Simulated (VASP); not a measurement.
# In2Si2F7 (P1) in VASP: single point with r2SCAN

Aim: the single point of In2Si2F7 with r2SCAN.

Program: VASP 6.6.1. These are calculated values, not measurements. Logs are shortened: lines on timing, memory, paths and dates and some standing lists are left out, and cuts for length are marked.

## (1) The cell of the first run

The typed cell holds 11 atoms: a = 5.591 Å, b = 5.500 Å, c = 4.899 Å, α = 78.72°, β = 84.91°, γ = 104.92°.

## (2) Single point, r2SCAN

The input, POSCAR:

```
In2Si2F7
1.0
    3.4170240000      4.4234300000      0.1356700000
    3.3410550000     -4.3649270000     -0.1823090000
    1.1073410000     -0.1602330000     -4.7691620000
In Si F
2 2 7
Direct
    0.3024880000      0.7006150000      0.0184840000
    0.7018540000      0.3283770000      0.9823260000
    0.2210640000      0.2059300000      0.6081140000
    0.7829990000      0.7810540000      0.4059310000
    0.9866900000      0.9915550000      0.4901440000
    0.4001670000      0.4037580000      0.2811900000
    0.6192920000      0.6281150000      0.7099920000
    0.4016670000      0.0692650000      0.7550110000
    0.9401730000      0.6203330000      0.1894480000
    0.6071400000      0.9498560000      0.2003620000
    0.0736520000      0.4323640000      0.7898500000
```

The input, INCAR.step1:

```
SYSTEM = In2Si2F7
  PREC = Accurate
  ENCUT = 660
  ISMEAR = -1
  SIGMA = 0.1
  LREAL = .False.
  LASPH = .True.
  NELM = 120
  NBANDS = 52
  GGA = PE
  ALGO = Normal
  EDIFF = 1E-5
  LWAVE = .True.
  LCHARG = .False.
  GGA_COMPAT = .False.
```

The input, INCAR.step2:

```
SYSTEM = In2Si2F7
  PREC = Accurate
  ENCUT = 660
  EDIFF = 1E-6
  ISMEAR = -1
  SIGMA = 0.1
  LREAL = .False.
  LASPH = .True.
  NELM = 120
  ALGO = Normal
  ISIF = 2
  LWAVE = .False.
  LCHARG = .False.
  METAGGA = R2SCAN
  LMIXTAU = .True.
  NBANDS = 52
  ISTART = 1
  GGA_COMPAT = .False.
```

The input, KPOINTS:

```
Automatic mesh
0
Gamma
  4 4 4
  0.5 0 0
```

Potentials or basis: VASP PAW PBE potentials, release 64 (In_d, Si, F).

The run is started by

```
$ cat potpaw_PBE.64/In_d/POTCAR potpaw_PBE.64/Si/POTCAR potpaw_PBE.64/F/POTCAR > POTCAR
$ cp INCAR.step1 INCAR
$ mpirun -np 1 vasp_std > vasp.out
$ cp INCAR.step2 INCAR
$ mpirun -np 1 vasp_std > vasp.out
```

OUTCAR:

```text
SYSTEM = In2Si2F7
   PREC = Accurate
   ENCUT = 660
   EDIFF = 1E-6
   ISMEAR = -1
   LREAL = .False.
   LASPH = .True.
   NELM = 120
   ISIF = 2
   METAGGA = R2SCAN
   ISTART = 1

 ion  position               nearest neighbor table
   1  0.302  0.701  0.018-   9 2.02   8 2.09   6 2.09  11 2.24  10 2.26   7 2.39   3 3.26   2 3.41
                             4 3.41   3 3.47   2 3.49   4 3.50   2 3.56
   2  0.702  0.328  0.982-  10 2.05   7 2.09  11 2.09   9 2.27   6 2.31   8 2.41   4 3.29   3 3.39
                             1 3.41   4 3.46   1 3.49   4 3.51   1 3.56   3 3.58
   3  0.221  0.206  0.608-   8 1.55   5 1.75   6 1.80  11 1.96   1 3.26   2 3.39   1 3.47   2 3.58

   4  0.783  0.781  0.406-   5 1.55   7 1.62  10 1.77   9 1.81   2 3.29   1 3.41   2 3.46   1 3.50
                             2 3.51
   5  0.987  0.992  0.490-   4 1.55   3 1.75
   6  0.400  0.404  0.281-   3 1.80   1 2.09   2 2.31
   7  0.619  0.628  0.710-   4 1.62   2 2.09   1 2.39
   8  0.402  0.069  0.755-   3 1.55   1 2.09   2 2.41
   9  0.940  0.620  0.189-   4 1.81   1 2.02   2 2.27
  10  0.607  0.950  0.200-   4 1.77   2 2.05   1 2.26
  11  0.074  0.432  0.790-   3 1.96   2 2.09   1 2.24

  LATTYP: Found a triclinic cell.
 ALAT       =     5.4998611619
 B/A-ratio  =     1.4634459032
 C/A-ratio  =     1.3395897908
 COS(alpha) =     0.0128747732
 COS(beta)  =     0.4211123316
 COS(gamma) =     0.8023363589

  Lattice vectors:

 A1 = (   3.3410550000,  -4.3649270000,  -0.1823090000)
 A2 = (   4.4483960000,  -4.5251600000,  -4.9514710000)
 A3 = (   5.6507380000,   0.2187360000,   4.7225230000)

Analysis of symmetry for initial positions (statically):
=====================================================================
 Subroutine PRICEL returns:
 Original cell was already a primitive cell.

 Routine SETGRP: Setting up the symmetry group for a
 triclinic supercell.

 Subroutine GETGRP returns: Found  1 space group operations
 (whereof  1 operations were pure point group operations)
 out of a pool of  2 trial point group operations.

The static configuration has the point symmetry C_1 .

Analysis of symmetry for dynamics (positions and initial velocities):
=====================================================================
 Subroutine PRICEL returns:
 Original cell was already a primitive cell.

 Routine SETGRP: Setting up the symmetry group for a
 triclinic supercell.

 Subroutine GETGRP returns: Found  1 space group operations
 (whereof  1 operations were pure point group operations)
 out of a pool of  2 trial point group operations.

The dynamic configuration has the point symmetry C_1 .

 Subroutine INISYM returns: Found  1 space group operations
 (whereof  1 operations are pure point group operations),
 and found     1 'primitive' translations

----------------------------------------------------------------------------------------

                                     Primitive cell

  volume of cell :     141.2057

  direct lattice vectors                    reciprocal lattice vectors
     3.417024000  4.423430000  0.135670000     0.147216633  0.111413002  0.030438675
     3.341055000 -4.364927000 -0.182309000     0.149245470 -0.116472426  0.038566179
     1.107341000 -0.160233000 -4.769162000    -0.001517229  0.007621753 -0.210288798

  length of vectors
     5.591170927  5.499861162  4.898651333     0.187115224  0.193202967  0.210432345

  position of ions in fractional coordinates (direct lattice)
     0.302488000  0.700615000  0.018484000
     0.701854000  0.328377000  0.982326000
     0.221064000  0.205930000  0.608114000
     0.782999000  0.781054000  0.405931000
     0.986690000  0.991555000  0.490144000
     0.400167000  0.403758000  0.281190000
     0.619292000  0.628115000  0.709992000
     0.401667000  0.069265000  0.755011000
     0.940173000  0.620333000  0.189448000
     0.607140000  0.949856000  0.200362000
     0.073652000  0.432364000  0.789850000

  ion indices of the primitive-cell ions
   primitive index   ion index
                 1           1
                 2           2
                 3           3
                 4           4
                 5           5
                 6           6
                 7           7
                 8           8
                 9           9
                10          10
                11          11

----------------------------------------------------------------------------------------

 KPOINTS: Automatic mesh

Automatic generation of k-mesh.
 Grid dimensions read from file:
 generate k-points for:    4    4    4

 Generating k-lattice:

  Cartesian coordinates                     Fractional coordinates (reciprocal lattice)
     0.036804158  0.027853251  0.007609669     0.250000000  0.000000000  0.000000000
     0.037311367 -0.029118107  0.009641545    -0.000000000  0.250000000 -0.000000000
    -0.000379307  0.001905438 -0.052572200     0.000000000 -0.000000000  0.250000000

  Length of vectors
     0.046778806  0.048300742  0.052608086

  Shift w.r.t. Gamma in fractional coordinates (k-lattice)
     0.500000000  0.000000000  0.000000000

 Subroutine IBZKPT returns following result:
 ===========================================

 Found     32 irreducible k-points:

 Following reciprocal coordinates:
            Coordinates               Weight
  0.125000 -0.000000  0.000000      2.000000
  0.375000  0.000000  0.000000      2.000000
  0.125000  0.250000  0.000000      2.000000
  0.375000  0.250000 -0.000000      2.000000
 -0.375000  0.250000  0.000000      2.000000
 -0.125000  0.250000 -0.000000      2.000000
[... 16 lines left out ...]
 -0.375000 -0.250000  0.250000      2.000000
 -0.125000 -0.250000  0.250000      2.000000
 [... further k-points ...]
   k-points           NKPTS =     32   k-points in BZ     NKDIM =     32   number of bands    NBANDS=     52
   number of dos      NEDOS =    301   number of ions     NIONS =     11
   total plane-waves  NPLWV =  96768
   dimension x,y,z NGX =    48 NGY =   48 NGZ =   42
   dimension x,y,z NGXF=    96 NGYF=   96 NGZF=   84
   ions per type =               2   2   7
   NGX,Y,Z   is equivalent  to a cutoff of  14.27, 14.51, 14.25 a.u.
   NGXF,Y,Z  is equivalent  to a cutoff of  28.54, 29.02, 28.51 a.u.
 SYSTEM =  In2Si2F7
   PREC   = accura    normal or accurate (medium, high low for compatibility)
   ISTART =      1    job   : 0-new  1-cont  2-samecut
   ICHARG =      0    charge: 1-file 2-atom 10-const
   ISPIN  =      1    spin polarized calculation?
   LNONCOLLINEAR =      F non collinear calculations
   LSORBIT =      F    spin-orbit coupling
   LASPH  =      T    aspherical Exc in radial PAW
   ENCUT  =  660.0 eV  48.51 Ry    6.96 a.u.  11.71 11.52 10.26*2*pi/ulx,y,z
   NELM   =    120;   NELMIN=  2; NELMDL=  0     # of ELM steps
   EDIFF  = 0.1E-05   stopping-criterion for ELM
   LREAL  =      F    real-space projection
   EDIFFG = 0.1E-04   stopping-criterion for IOM
   NSW    =      0    number of steps for IOM
   IBRION =     -1    ionic relax: 0-MD 1-quasi-New 2-CG
   NFREE  =      0    steps in history (QN), initial steepest desc. (CG)
   ISIF   =      2    stress and relaxation
   ISYM   =      2    0-nonsym 1-usesym 2-fastsym
   POTIM  = 0.5000    time-step for ionic-motion
   TEBEG  =    0.0;   TEEND  =   0.0 temperature during run
   PSTRESS=    0.0 pullay stress
   NELECT =      83.0000    total number of electrons
   NUPDOWN=      -1.0000    fix difference up-down
   EMIN   =  10.00;   EMAX   =-10.00  energy-range for DOS
   EFERMI =   0.00;   METHOD = LEGACY
   ISMEAR =    -1;   SIGMA  =   0.10  broadening in eV -4-tet -1-fermi 0-gaus
   EFERMI_NEDOS =   21; number of points for ismear=-14 and -15
   IALGO  =     38    algorithm
   IMIX   =      4    mixing-type and parameters
     AMIX     =   0.40;   BMIX     =  1.00
     AMIX_MAG =   1.60;   BMIX_MAG =  1.00
  volume/ion in A,a.u.               =      12.84        86.63
  Fermi-wavevector in a.u.,A,eV,Ry     =   1.371356  2.591486 25.587337  1.880616
  Thomas-Fermi vector in A             =   2.497060
   LORBIT       =      0    0 simple, 1 ext, 2 COOP (PROOUT), +10 PAW based schemes
   METAGGA = R2SCAN    functional components
   LHFCALC =     F    Hartree Fock is set to
   AEXX    =    0.0000 exact exchange contribution
   IVDW    =     0    specifies the selected vdW correction
   LEPSILON=     F    determine dielectric tensor
   LRPA    =     F    only Hartree local field effects (RPA)
 non-spin polarized calculation
  energy-cutoff  :      660.00
  volume of cell :      141.21
 maximum number of plane-waves:      5454
   NGX = 23   NGY = 23   NGZ = 21

 number of electron      83.0000001 magnetization

 Free energy of the ion-electron system (eV)
  ---------------------------------------------------
  ext. energy  EPLUGINS =         0.00000000
  ---------------------------------------------------
  free energy    TOTEN  =       -94.62223661 eV

  energy without entropy =      -94.56044641  energy(sigma->0) =      -94.59134151

 E-fermi :   8.8515     XC(G=0): -10.7787

 val. band max:        8.8171438446   @ k =  -0.1250   0.2500   0.2500
 cond. band min:       8.8599777289   @ k =   0.1250   0.0000   0.5000
 fundamental gap:      0.0428338843
 Fermi energy:         8.8514802514

 k-point     1 :       0.1250   -0.0000    0.0000
  band No.  band energies     occupation
      1     -25.0195      2.00000
      2     -23.3140      2.00000
      3     -23.0091      2.00000
      4     -21.9660      2.00000
      5     -21.7104      2.00000
      6     -21.4920      2.00000
[... 44 lines left out ...]
     51      13.4179      0.00000
     52      13.9016      0.00000
[... 1263 lines left out ...]
     51      13.5130      0.00000
     52      13.8720      0.00000

 [... further k-points ...]

------------------------ aborting loop because EDIFF is reached ----------------------------------------

  FORCE on cell =-STRESS in cart. coord.  units (eV):
  Direction    XX          YY          ZZ          XY          YZ          ZX
  --------------------------------------------------------------------------------------
  -------------------------------------------------------------------------------------
  Total       54.0264473     46.7853880     36.8269658     -1.5962304     -3.2135346      1.3670574
  in kB      613.0059260    530.8459381    417.8536517    -18.1114755    -36.4620639     15.5111867
  external PRESSURE =     520.5685053 kB  Pullay stress =       0.0000000 kB

 VOLUME and BASIS-vectors are now :
 -----------------------------------------------------------------------------
  energy-cutoff  :      660.00
  volume of cell :      141.21
      direct lattice vectors                 reciprocal lattice vectors
     3.417024000  4.423430000  0.135670000     0.147216633  0.111413002  0.030438675
     3.341055000 -4.364927000 -0.182309000     0.149245470 -0.116472426  0.038566179
     1.107341000 -0.160233000 -4.769162000    -0.001517229  0.007621753 -0.210288798

 POSITION                                       TOTAL-FORCE (eV/Angst)
 -----------------------------------------------------------------------------------
      3.39487     -1.72306     -0.17484        -0.386311      0.383266      0.226314
      4.58315      1.51386     -4.64952         0.495384      0.788339     -0.314333
      2.11679     -0.01845     -2.90775         1.481436     -3.886717     -0.897836
      5.73457     -0.01075     -1.97211        -4.762316      0.771793      3.345105
      7.22714     -0.04205     -2.38448         1.036144      0.007777      0.627675
      3.02773     -0.03732     -1.36036        -1.267211      1.755864     -2.259140
      5.00091     -0.11605     -3.41656         0.558213     -2.840503      0.049929
      2.43998      1.35343     -3.55890         2.359853      2.964494      2.183133
      5.49494      1.42073     -0.88905        -1.030036     -0.935656     -1.082697
      5.47000     -1.49252     -1.04636        -0.419777      1.548428     -2.795650
      2.57086     -1.68800     -3.83575         1.934622     -0.557084      0.917500
 -----------------------------------------------------------------------------------
    total drift:                                0.000493     -0.000225     -0.000381

  FREE ENERGIE OF THE ION-ELECTRON SYSTEM (eV)
  ---------------------------------------------------
  free  energy   TOTEN  =       -94.6222366147 eV

  energy  without entropy=      -94.5604464075  energy(sigma->0) =      -94.59134151
```

Wall time 16 min (1 thread of Intel Xeon 8259CL, shared host); peak memory 0.5 GiB.

What came out:

- Free energy: -94.6222 eV
- Pressure: 52.1 GPa
- Largest force: 5.871 eV/Å
- Band gap on the k mesh: zero (an odd number of electrons rules out a gap without spin polarisation)

Forces on the atoms (eV/Å):
```
In  -0.386  0.383  0.226
In   0.495  0.788 -0.314
Si   1.481 -3.887 -0.898
Si  -4.762  0.772  3.345
F    1.036  0.008  0.628
F   -1.267  1.756 -2.259
F    0.558 -2.841  0.050
F    2.360  2.964  2.183
F   -1.030 -0.936 -1.083
F   -0.420  1.548 -2.796
F    1.935 -0.557  0.917
```

Stress tensor (GPa, compression positive):
```
61.30 -1.81  1.55
-1.81 53.08 -3.65
 1.55 -3.65 41.79
```

Levels at points of the mesh, in eV from the Fermi level:
```csv
k point,band 37,band 38,band 39,band 40,band 41,band 42,band 43,band 44,band 45,band 46
"(0.12, 0.00, 0.00)",-9.15,-8.70,-5.38,-0.94,-0.32,0.37,0.60,1.28,1.66,2.42
```

Caveat: the stress differs along the axes, from 42 to 61 GPa; the PAW data sets were made with another functional, which shifts forces and pressure a little; spin-orbit coupling is left out, which moves the levels of the heavy elements; an odd number of electrons without spin polarisation forces a metal; a magnetic or distorted state may lie lower.

The gap in the log of VASP goes by the Fermi energy; the results here count the filled bands.